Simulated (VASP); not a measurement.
# Ni (Fm-3m) in VASP: single point with PBE

Aim: the single point of Ni with PBE.

All numbers are computed with VASP 6.6.1; they aren't measurements. Logs are shortened: lines on timing, memory, paths and dates and some standing lists are left out, and cuts for length are marked.

## (1) The cell of the first run

Symmetry: Fm-3m, No. 225, cubic system. Conventional cell: a = 3.450 Å, b = 3.450 Å, c = 3.450 Å, α = 90.00°, β = 90.00°, γ = 90.00°. Ni (site symmetry m-3m) has 12 Ni at 2.44 Å within 3.2 Å.

## (2) Single point, PBE

The input, INCAR:

```
  ALGO = Normal
  EDIFF = 1E-7
  ENCUT = 520
  GGA = PE
  ISIF = 2
  ISMEAR = 0
  ISYM = 0
  LASPH = T
  LCHARG = F
  LREAL = F
  LWAVE = F
  NBANDS = 17
  NELM = 60
  PREC = Accurate
  SIGMA = 0.1
```

The input, KPOINTS:

```
k-points
0
Gamma
  13 7 13
```

The input, POSCAR:

```
Ni
1.0
    0.0000000000      1.7250000000      1.7250000000
    3.4500000000      0.0000000000      3.4500000000
    1.7250000000      1.7250000000      0.0000000000
Ni
2
Direct
    0.0000000000      0.0000000000      0.0000000000
    0.0000000000      0.5000000000      0.0000000000
```

Potentials or basis: VASP PAW PBE potentials, release 64 (Ni).

The run is started by

```console
cat potpaw_PBE.64/Ni/POTCAR > POTCAR
mpirun -np 1 vasp_std > vasp.out
```

OUTCAR:

```text
EDIFF = 1E-7
   ENCUT = 520
   GGA = PE
   ISIF = 2
   ISMEAR = 0
   ISYM = 0
   LASPH = T
   LREAL = F
   NELM = 60
   PREC = Accurate

 ion  position               nearest neighbor table
   1  0.000  0.000  0.000-   2 2.44   2 2.44   2 2.44   2 2.44   2 2.44   2 2.44
   2  0.000  0.500  0.000-   1 2.44   1 2.44   1 2.44   1 2.44   1 2.44   1 2.44

IMPORTANT INFORMATION: All symmetrisations will be switched off!
NOSYMM: (Re-)initialisation of all symmetry stuff for point group C_1.

----------------------------------------------------------------------------------------

                                     Primitive cell

  volume of cell :      20.5318

  direct lattice vectors                    reciprocal lattice vectors
     0.000000000  1.725000000  1.725000000    -0.289855072  0.289855072  0.289855072
     3.450000000  0.000000000  3.450000000     0.144927536 -0.144927536  0.144927536
     1.725000000  1.725000000  0.000000000     0.289855072  0.289855072 -0.289855072

  length of vectors
     2.439518395  4.879036790  2.439518395     0.502043712  0.251021856  0.502043712

  position of ions in fractional coordinates (direct lattice)
     0.000000000  0.000000000  0.000000000
     0.000000000  0.500000000  0.000000000

  ion indices of the primitive-cell ions
   primitive index   ion index
                 1           1
                 2           2

----------------------------------------------------------------------------------------

 KPOINTS: k-points

Automatic generation of k-mesh.
 Grid dimensions read from file:
 generate k-points for:   13    7   13

 Generating k-lattice:

  Cartesian coordinates                     Fractional coordinates (reciprocal lattice)
    -0.022296544  0.022296544  0.022296544     0.076923077  0.000000000  0.000000000
     0.020703934 -0.020703934  0.020703934     0.000000000  0.142857143  0.000000000
     0.022296544  0.022296544 -0.022296544     0.000000000  0.000000000  0.076923077

  Length of vectors
     0.038618747  0.035860265  0.038618747

  Shift w.r.t. Gamma in fractional coordinates (k-lattice)
     0.000000000  0.000000000  0.000000000

 -----------------------------------------------------------------------------
|                                                                             |
|           W    W    AA    RRRRR   N    N  II  N    N   GGGG   !!!           |
|           W    W   A  A   R    R  NN   N  II  NN   N  G    G  !!!           |
|           W    W  A    A  R    R  N N  N  II  N N  N  G       !!!           |
|           W WW W  AAAAAA  RRRRR   N  N N  II  N  N N  G  GGG   !            |
|           WW  WW  A    A  R   R   N   NN  II  N   NN  G    G                |
|           W    W  A    A  R    R  N    N  II  N    N   GGGG   !!!           |
|                                                                             |
|     Your reciprocal lattice and k-lattice belong to different lattice       |
|     classes:                                                                |
|                                                                             |
|        The reciprocal lattice is rhombohedral (trigonal),                   |
|        whereas your k-lattice is base-centered monoclinic.                  |
|                                                                             |
|     Results are often still useful ...                                      |
|                                                                             |
 -----------------------------------------------------------------------------

 WARNING: IBZKPT: internal override: KBLOWUP is changed to .FALSE.
      ... skipping the blow-up phase ...

 Subroutine IBZKPT returns following result:
 ===========================================

 Found    592 irreducible k-points:

 Following reciprocal coordinates:
            Coordinates               Weight
  0.000000  0.000000  0.000000      1.000000
  0.076923  0.000000  0.000000      2.000000
  0.153846  0.000000  0.000000      2.000000
  0.230769  0.000000  0.000000      2.000000
  0.307692  0.000000  0.000000      2.000000
  0.384615  0.000000  0.000000      2.000000
[... 16 lines left out ...]
  0.153846  0.285714  0.000000      2.000000
  0.230769  0.285714  0.000000      2.000000
 [... further k-points ...]
   k-points           NKPTS =    592   k-points in BZ     NKDIM =    592   number of bands    NBANDS=     17
   number of dos      NEDOS =    301   number of ions     NIONS =      2
   total plane-waves  NPLWV =  11664
   dimension x,y,z NGX =    18 NGY =   36 NGZ =   18
   dimension x,y,z NGXF=    36 NGYF=   72 NGZF=   36
   ions per type =               2
   NGX,Y,Z   is equivalent  to a cutoff of  12.27, 12.27, 12.27 a.u.
   NGXF,Y,Z  is equivalent  to a cutoff of  24.53, 24.53, 24.53 a.u.
 SYSTEM =  unknown system
   PREC   = accura    normal or accurate (medium, high low for compatibility)
   ISTART =      0    job   : 0-new  1-cont  2-samecut
   ICHARG =      2    charge: 1-file 2-atom 10-const
   ISPIN  =      1    spin polarized calculation?
   LNONCOLLINEAR =      F non collinear calculations
   LSORBIT =      F    spin-orbit coupling
   LASPH  =      T    aspherical Exc in radial PAW
   ENCUT  =  520.0 eV  38.22 Ry    6.18 a.u.   4.54  9.07  4.54*2*pi/ulx,y,z
   NELM   =     60;   NELMIN=  2; NELMDL= -5     # of ELM steps
   EDIFF  = 0.1E-06   stopping-criterion for ELM
   LREAL  =      F    real-space projection
   EDIFFG = 0.1E-05   stopping-criterion for IOM
   NSW    =      0    number of steps for IOM
   IBRION =     -1    ionic relax: 0-MD 1-quasi-New 2-CG
   NFREE  =      0    steps in history (QN), initial steepest desc. (CG)
   ISIF   =      2    stress and relaxation
   ISYM   =      0    0-nonsym 1-usesym 2-fastsym
   POTIM  = 0.5000    time-step for ionic-motion
   TEBEG  =    0.0;   TEEND  =   0.0 temperature during run
   PSTRESS=    0.0 pullay stress
   NELECT =      20.0000    total number of electrons
   NUPDOWN=      -1.0000    fix difference up-down
   EMIN   =  10.00;   EMAX   =-10.00  energy-range for DOS
   EFERMI =   0.00;   METHOD = LEGACY
   ISMEAR =     0;   SIGMA  =   0.10  broadening in eV -4-tet -1-fermi 0-gaus
   EFERMI_NEDOS =   21; number of points for ismear=-14 and -15
   IALGO  =     38    algorithm
   IMIX   =      4    mixing-type and parameters
     AMIX     =   0.40;   BMIX     =  1.00
     AMIX_MAG =   1.60;   BMIX_MAG =  1.00
  volume/ion in A,a.u.               =      10.27        69.28
  Fermi-wavevector in a.u.,A,eV,Ry     =   1.622840  3.066723 35.832440  2.633610
  Thomas-Fermi vector in A             =   2.716388
   LORBIT       =      0    0 simple, 1 ext, 2 COOP (PROOUT), +10 PAW based schemes
   GGA     = PE    functional components
   LHFCALC =     F    Hartree Fock is set to
   AEXX    =    0.0000 exact exchange contribution
   IVDW    =     0    specifies the selected vdW correction
   LEPSILON=     F    determine dielectric tensor
   LRPA    =     F    only Hartree local field effects (RPA)
 non-spin polarized calculation
 Gauss-broadening in eV      SIGMA  =   0.10
  energy-cutoff  :      520.00
  volume of cell :       20.53
 maximum number of plane-waves:       569
 NGX is ok and might be reduce to    18

 number of electron      19.9999980 magnetization

 Free energy of the ion-electron system (eV)
  ---------------------------------------------------
  ext. energy  EPLUGINS =         0.00000000
  ---------------------------------------------------
  free energy    TOTEN  =       -10.79970662 eV

  energy without entropy =      -10.76282099  energy(sigma->0) =      -10.78126380

 E-fermi :  10.0477     XC(G=0): -13.6003

 val. band max:       10.0474009897   @ k =   0.0000  -0.1429   0.4615
 cond. band min:      10.0484131209   @ k =  -0.1538  -0.2857   0.3077
 fundamental gap:      0.0010121312
 Fermi energy:        10.0476866505

 k-point     1 :       0.0000    0.0000    0.0000
  band No.  band energies     occupation
      1       0.7863      2.00000
      2       5.2905      2.00000
      3       7.9740      2.00000
      4       7.9750      2.00000
      5       8.0292      2.00000
      6       8.0319      2.00000
[... 9 lines left out ...]
     16      35.9768      0.00000
     17      35.9794      0.00000

 k-point     2 :       0.0769    0.0000    0.0000
  band No.  band energies     occupation
      1       1.0278      2.00000
      2       5.4210      2.00000
      3       7.8527      2.00000
      4       7.9614      2.00000
      5       8.0762      2.00000
      6       8.0875      2.00000
[... 9 lines left out ...]
     16      34.2772      0.00000
     17      34.6240      0.00000

 k-point     3 :       0.1538    0.0000    0.0000
  band No.  band energies     occupation
      1       1.7305      2.00000
      2       5.7600      2.00000
      3       7.4598      2.00000
      4       7.7914      2.00000
      5       8.1216      2.00000
      6       8.2103      2.00000
[... 9 lines left out ...]
     16      31.8773      0.00000
     17      33.6281      0.00000

 k-point     4 :       0.2308    0.0000    0.0000
  band No.  band energies     occupation
      1       2.8114      2.00000
      2       6.0545      2.00000
      3       6.8966      2.00000
      4       7.6340      2.00000
      5       7.9382      2.00000
      6       8.2632      2.00000
[... 9 lines left out ...]
     16      29.6672      0.00000
     17      33.0289      0.00000

 k-point     5 :       0.3077    0.0000    0.0000
  band No.  band energies     occupation
      1       4.0434      2.00000
      2       5.9116      2.00000
      3       6.4897      2.00000
      4       7.7223      2.00000
      5       8.1831      2.00000
      6       8.1855      2.00000
[... 9 lines left out ...]
     16      27.8090      0.00000
     17      32.5592      0.00000

 k-point     6 :       0.3846    0.0000    0.0000
  band No.  band energies     occupation
      1       4.9397      2.00000
      2       5.6051      2.00000
      3       6.2119      2.00000
      4       8.0652      2.00000
      5       8.0680      2.00000
      6       8.4436      2.00000
[... 9 lines left out ...]
     16      26.4396      0.00000
     17      32.0109      0.00000

 k-point     7 :       0.4615    0.0000    0.0000
  band No.  band energies     occupation
      1       5.2600      2.00000
      2       5.4226      2.00000
      3       6.0542      2.00000
      4       7.9893      2.00000
      5       7.9922      2.00000
      6       9.5667      2.00000
[... 9 lines left out ...]
     16      25.7028      0.00000
     17      31.0636      0.00000

 k-point     8 :       0.0000    0.1429    0.0000
  band No.  band energies     occupation
      1       0.9947      2.00000
      2       5.1775      2.00000
      3       7.9757      2.00000
      4       8.0085      2.00000
      5       8.0094      2.00000
      6       8.0776      2.00000
[... 9 lines left out ...]
     16      36.0268      0.00000
     17      36.0290      0.00000
[... 203 lines left out ...]
      1       2.2045      2.00000
      2       5.4384      2.00000
      3       7.3501      2.00000
      4       7.6658      2.00000
      5       7.9034      2.00000
      6       8.2631      2.00000
[... 9 lines left out ...]
     16      31.4016      0.00000
     17      32.7812      0.00000

 k-point    20 :      -0.0769    0.1429    0.0000
  band No.  band energies     occupation
      1       1.3796      2.00000
      2       5.2121      2.00000
      3       7.8553      2.00000
      4       7.9016      2.00000
      5       8.1416      2.00000
      6       8.1609      2.00000
[... 9 lines left out ...]
     16      33.7773      0.00000
     17      34.2364      0.00000

 k-point    21 :       0.0000    0.2857    0.0000
  band No.  band energies     occupation
      1       1.6039      2.00000
      2       4.6900      2.00000
      3       7.8237      2.00000
      4       8.0998      2.00000
      5       8.1009      2.00000
      6       8.1023      2.00000
[... 9 lines left out ...]
     16      35.4198      0.00000
     17      36.1942      0.00000

 k-point    22 :       0.0769    0.2857    0.0000
  band No.  band energies     occupation
      1       1.5503      2.00000
      2       5.0862      2.00000
      3       7.7759      2.00000
      4       7.9740      2.00000
      5       8.1357      2.00000
      6       8.1409      2.00000
[... 9 lines left out ...]
     16      34.8729      0.00000
     17      34.8741      0.00000

 k-point    23 :       0.1538    0.2857    0.0000
  band No.  band energies     occupation
      1       1.9552      2.00000
      2       5.6729      2.00000
      3       7.5962      2.00000
      4       7.6358      2.00000
      5       7.9073      2.00000
      6       8.3516      2.00000
[... 9 lines left out ...]
     16      33.9804      0.00000
     17      33.9888      0.00000

 k-point    24 :       0.2308    0.2857    0.0000
  band No.  band energies     occupation
      1       2.7751      2.00000
      2       6.2881      2.00000
      3       7.1799      2.00000
      4       7.3866      2.00000
      5       7.6910      2.00000
      6       8.3981      2.00000
[... 9 lines left out ...]
     16      31.9465      0.00000
     17      32.7674      0.00000

 [... further k-points ...]

------------------------ aborting loop because EDIFF is reached ----------------------------------------

  FORCE on cell =-STRESS in cart. coord.  units (eV):
  Direction    XX          YY          ZZ          XY          YZ          ZX
  --------------------------------------------------------------------------------------
  -------------------------------------------------------------------------------------
  Total        1.5604864      1.5345106      1.5604862     -0.0176352     -0.0176350      0.0110660
  in kB      121.7708358    119.7438435    121.7708223     -1.3761467     -1.3761303      0.8635264
  external PRESSURE =     121.0951672 kB  Pullay stress =       0.0000000 kB

 VOLUME and BASIS-vectors are now :
 -----------------------------------------------------------------------------
  energy-cutoff  :      520.00
  volume of cell :       20.53
      direct lattice vectors                 reciprocal lattice vectors
     0.000000000  1.725000000  1.725000000    -0.289855072  0.289855072  0.289855072
     3.450000000  0.000000000  3.450000000     0.144927536 -0.144927536  0.144927536
     1.725000000  1.725000000  0.000000000     0.289855072  0.289855072 -0.289855072

 POSITION                                       TOTAL-FORCE (eV/Angst)
 -----------------------------------------------------------------------------------
      0.00000      0.00000      0.00000        -0.000000      0.000000     -0.000000
      1.72500      0.00000      1.72500         0.000000     -0.000000      0.000000
 -----------------------------------------------------------------------------------
    total drift:                               -0.000000     -0.000000      0.000000

  FREE ENERGIE OF THE ION-ELECTRON SYSTEM (eV)
  ---------------------------------------------------
  free  energy   TOTEN  =       -10.7997066166 eV

  energy  without entropy=      -10.7628209923  energy(sigma->0) =      -10.78126380
```

Wall time 9.7 min (1 thread of AMD EPYC, shared host); peak memory 0.25 GiB.

Results:

* Free energy: -10.7997 eV
* Pressure: 12.1 GPa
* Band gap on the k mesh: zero (bands 10 and 11 overlap by 0.84 eV)

Caveat: the cell stands under pressure; the run has no spin polarisation.
